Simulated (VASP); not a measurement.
# C in VASP: single point with PBEsol+D4

Aim: the single point of C with PBEsol+D4.

Program: VASP 6.6.1. These are calculated values, not measurements. Logs are shortened: lines on timing, memory, paths and dates and some standing lists are left out, and cuts for length are marked.

### 1 The cell of the first run

The cell holds a sheet with vacuum, 2 atoms: a = 2.457 Å, b = 2.457 Å, c = 23.800 Å, α = 90.00°, β = 90.00°, γ = 120.00°.

### 2 Single point, PBEsol+D4

INCAR reads:

```
SYSTEM = C
PREC = Accurate
ENCUT = 520
EDIFF = 1E-6
ISMEAR = 0
SIGMA = 0.03
LREAL = .FALSE.
LASPH = .TRUE.
NELM = 120
ALGO = Normal
ISIF = 2
LWAVE = .FALSE.
LCHARG = .FALSE.
LDIPOL = .TRUE.
IDIPOL = 3
DIPOL = 0.5 0.5 0.294
GGA = PS
IVDW = 13
NBANDS = 11
GGA_COMPAT = .FALSE.
NELMDL = -8
```

KPOINTS reads:

```
regular mesh
0
G
  18 18 1
  0 0 0
```

POSCAR reads:

```
C
1.0
    2.4568680503      0.0000000000      0.0000000000
   -1.2284340252      2.1277101453      0.0000000000
    0.0000000000      0.0000000000     23.8000000000
C
2
Direct
    0.3333333333      0.6666666667      0.2941176471
    0.6666666667      0.3333333333      0.2941176471
```

Potentials or basis: VASP PAW PBE potentials, release 64 (C).

On the command line:

```sh
cat potpaw_PBE.64/C/POTCAR > POTCAR
mpirun -np 1 vasp_std > vasp.out
```

OUTCAR:

```text
SYSTEM = C
   PREC = Accurate
   ENCUT = 520
   EDIFF = 1E-6
   ISMEAR = 0
   LREAL = .FALSE.
   LASPH = .TRUE.
   NELM = 120
   ISIF = 2
   GGA = PS
   IVDW = 13
   NELMDL = -8

 ion  position               nearest neighbor table
   1  0.333  0.667  0.294-   2 1.42   2 1.42   2 1.42
   2  0.667  0.333  0.294-   1 1.42   1 1.42   1 1.42

  LATTYP: Found a hexagonal cell.
 ALAT       =     2.4568680503
 C/A-ratio  =     9.6871299202

  Lattice vectors:

 A1 = (   2.4568680503,   0.0000000000,   0.0000000000)
 A2 = (  -1.2284340252,   2.1277101453,   0.0000000000)
 A3 = (   0.0000000000,   0.0000000000,  23.8000000000)

Analysis of symmetry for initial positions (statically):
=====================================================================
 Subroutine PRICEL returns:
 Original cell was already a primitive cell.

 Routine SETGRP: Setting up the symmetry group for a
 hexagonal supercell.

 Subroutine GETGRP returns: Found 24 space group operations
 (whereof 12 operations were pure point group operations)
 out of a pool of 24 trial point group operations.

The static configuration has the point symmetry C_6v.
 The point group associated with its full space group is D_6h.

Analysis of symmetry for dynamics (positions and initial velocities):
=====================================================================
 Subroutine PRICEL returns:
 Original cell was already a primitive cell.

 Routine SETGRP: Setting up the symmetry group for a
 hexagonal supercell.

 Subroutine GETGRP returns: Found 24 space group operations
 (whereof 12 operations were pure point group operations)
 out of a pool of 24 trial point group operations.

The dynamic configuration has the point symmetry C_6v.
 The point group associated with its full space group is D_6h.

 Subroutine INISYM returns: Found 24 space group operations
 (whereof 12 operations are pure point group operations),
 and found     1 'primitive' translations

----------------------------------------------------------------------------------------

                                     Primitive cell

  volume of cell :     124.4146

  direct lattice vectors                    reciprocal lattice vectors
     2.456868050  0.000000000  0.000000000     0.407022266  0.234994415  0.000000000
    -1.228434025  2.127710145  0.000000000     0.000000000  0.469988829  0.000000000
     0.000000000  0.000000000 23.800000000     0.000000000  0.000000000  0.042016807

[... 97 lines left out ...]
   EFERMI =   0.00;   METHOD = LEGACY
   ISMEAR =     0;   SIGMA  =   0.03  broadening in eV -4-tet -1-fermi 0-gaus
   EFERMI_NEDOS =   21; number of points for ismear=-14 and -15
   IALGO  =     38    algorithm
   IMIX   =      4    mixing-type and parameters
     AMIX     =   0.40;   BMIX     =  1.00
     AMIX_MAG =   1.60;   BMIX_MAG =  1.00
  volume/ion in A,a.u.               =      62.21       419.80
  Fermi-wavevector in a.u.,A,eV,Ry     =   0.655865  1.239405  5.852666  0.430159
  Thomas-Fermi vector in A             =   1.726876
   LORBIT       =      0    0 simple, 1 ext, 2 COOP (PROOUT), +10 PAW based schemes
   GGA     = PS    functional components
   LHFCALC =     F    Hartree Fock is set to
   AEXX    =    0.0000 exact exchange contribution
   IVDW    =    13    specifies the selected vdW correction
   LEPSILON=     F    determine dielectric tensor
   LRPA    =     F    only Hartree local field effects (RPA)
 non-spin polarized calculation
 Gauss-broadening in eV      SIGMA  =   0.03
  energy-cutoff  :      520.00
  volume of cell :      124.41
 maximum number of plane-waves:      3401
   NGX =  9   NGY =  9   NGZ = 89

 dipolmoment           0.000000      0.000000     -0.000000 electrons x Angstroem

 number of electron       7.9999997 magnetization

 dipolmoment           0.000000      0.000000      0.000002 electrons x Angstroem

 Free energy of the ion-electron system (eV)
  ---------------------------------------------------
  ext. energy  EPLUGINS =         0.00000000
  ---------------------------------------------------
  free energy    TOTEN  =       -19.28181873 eV

  energy without entropy =      -19.28160977  energy(sigma->0) =      -19.28171425

 E-fermi :  -3.0271     XC(G=0):  -1.8297

 val. band max:       -3.0271371565   @ k =   0.3333   0.3333   0.0000
 cond. band min:      -3.0271371510   @ k =   0.3333   0.3333   0.0000
 fundamental gap:      0.0000000055
 Fermi energy:        -3.0271371536

 k-point     1 :       0.0000    0.0000    0.0000
  band No.  band energies     occupation
      1     -22.6006      2.00000
      2     -10.7510      2.00000
      3      -6.0290      2.00000
      4      -6.0290      2.00000
      5       0.3424      0.00000
      6       1.1180      0.00000
      7       1.3455      0.00000
      8       1.9500      0.00000
      9       2.2839      0.00000
     10       3.4053      0.00000
     11       3.8363      0.00000
[... 309 lines left out ...]
 k-point    24 :       0.3889    0.1111    0.0000
  band No.  band energies     occupation
      1     -17.8697      2.00000
      2     -15.2619      2.00000
      3     -10.2910      2.00000
      4      -5.5906      2.00000
      5      -0.8928      0.00000
      6       5.7004      0.00000
      7       6.9598      0.00000
      8       7.7641      0.00000
      9       8.2035      0.00000
     10       8.6877      0.00000
     11       9.0828      0.00000

 [... further k-points ...]

------------------------ aborting loop because EDIFF is reached ----------------------------------------

 vacuum level on the upper side and lower side of the slab       (xc-potential included)        -0.010        -0.010

  DFT-D4 for vdW energy calculation

  Edisp (eV):   -0.09775

  FORCE on cell =-STRESS in cart. coord.  units (eV):
  Direction    XX          YY          ZZ          XY          YZ          ZX
  --------------------------------------------------------------------------------------
  -------------------------------------------------------------------------------------
  Total       0.12327     0.12327    -0.01069    -0.00000     0.00000     0.00000
  in kB       1.58739     1.58739    -0.13760    -0.00000     0.00000     0.00000
  external pressure =        1.01 kB  Pullay stress =        0.00 kB

 VOLUME and BASIS-vectors are now :
 -----------------------------------------------------------------------------
  energy-cutoff  :      520.00
  volume of cell :      124.41
      direct lattice vectors                 reciprocal lattice vectors
     2.456868050  0.000000000  0.000000000     0.407022266  0.234994415  0.000000000
    -1.228434025  2.127710145  0.000000000     0.000000000  0.469988829  0.000000000
     0.000000000  0.000000000 23.800000000     0.000000000  0.000000000  0.042016807

 POSITION                                       TOTAL-FORCE (eV/Angst)
 -----------------------------------------------------------------------------------
     -0.00000      1.41847      7.00000         0.000000      0.000000      0.000000
      1.22843      0.70924      7.00000        -0.000000     -0.000000      0.000000
 -----------------------------------------------------------------------------------
    total drift:                                0.000000      0.000000      0.000019

  FREE ENERGIE OF THE ION-ELECTRON SYSTEM (eV)
  ---------------------------------------------------
  free  energy   TOTEN  =       -19.3795653892 eV

  energy  without entropy=      -19.3793564300  energy(sigma->0) =      -19.37946091

 vacuum level on the upper side and lower side of the slab         1.262         1.262
```

stdout:

```text
POSCAR found type information on POSCAR C
 POSCAR found :  1 types and       2 ions
 scaLAPACK will be used
 -----------------------------------------------------------------------------
|                                                                             |
|                                                                             |
|     You enforced a specific xc type in the INCAR file but a different       |
|     I HOPE YOU KNOW WHAT YOU ARE DOING!                                     |
|                                                                             |
 -----------------------------------------------------------------------------

 LDA part: xc-table for (Slater+PW92), standard interpolation
 POSCAR, INCAR and KPOINTS ok, starting setup
 FFT: planning ... GRIDC
 FFT: planning ... GRID_SOFT
 FFT: planning ... GRID
 WAVECAR not read
 entering main loop
```

Wall time 2.3 min (1 thread of Intel Xeon 8481C, shared host); peak memory 0.23 GiB.

What came out:

* Free energy: -19.3796 eV
* Band gap on the k mesh: zero (filled and empty bands touch)
* Dispersion energy per atom: -0.049 eV

Caveat: the PAW data sets were made with another functional, which shifts forces and pressure a little.
